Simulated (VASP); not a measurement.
Write the native input for VASP 6.6.1 that does the following.

| Quantity | Value |
| --- | --- |
| Task | single point |
| Functional | PBEsol |
| Potentials or basis | VASP PAW PBE potentials, release 64 (P) |
| Cutoff | 520 eV |
| k mesh | 8 × 1 × 6 |
| Occupations | gaussian, width 0.05 eV |
| Spin | no spin polarisation |
| Dipole correction | no |
| Further INCAR settings | ALGO = Normal; EDIFF = 1e-06; NBANDS = 18 |

The structure of P lies in POSCAR:

```
P
1.0
    3.1858360886      0.0000000000      0.0000000000
    0.0000000000     33.8285046583      0.0000000000
    0.0000000000      0.0000000000      4.4369100789
P
4
Direct
    0.0000000000      0.9696876236      0.5826201292
    0.0000000000      0.0303123764      0.4173798708
    0.5000000000      0.0303123764      0.0826201292
    0.5000000000      0.9696876236      0.9173798708
```

This cell differs from its parent crystal: strain -0.0300 x Voigt [1, 1, 0, 0, 0, 0].

One way to write it, as run:

INCAR

```
  ALGO = Normal
  EDIFF = 1E-6
  ENCUT = 520
  GGA = PS
  ISIF = 2
  ISMEAR = 0
  LASPH = T
  LCHARG = T
  LELF = T
  LREAL = F
  LVHAR = T
  LWAVE = F
  NBANDS = 18
  NELM = 100
  PREC = Accurate
  SIGMA = 0.05
```

KPOINTS

```
k-points
0
Gamma
  8 1 6
```

Potentials or basis: VASP PAW PBE potentials, release 64 (P).

Run with:

```sh
$ cat potpaw_PBE.64/P/POTCAR > POTCAR
$ mpirun -np 1 vasp_std > vasp.out
```

Results of the run:

```json
{
 "Largest force": "0.614 eV/Å",
 "Band gap on the k mesh": "0.84 eV (least direct gap 0.85 eV)"
}
```

Caveat: the cell differs from its parent crystal (strain -0.0300 x Voigt [1, 1, 0, 0, 0, 0]); there is no dipole correction, which matters where the two faces differ; the PAW data sets were made with another functional, which shifts forces and pressure a little.

Wall time 6.4 min on 1 thread of AMD EPYC 7R43 64-Core Processor (Zen 3) (shared host), peak memory 0.49 GiB.
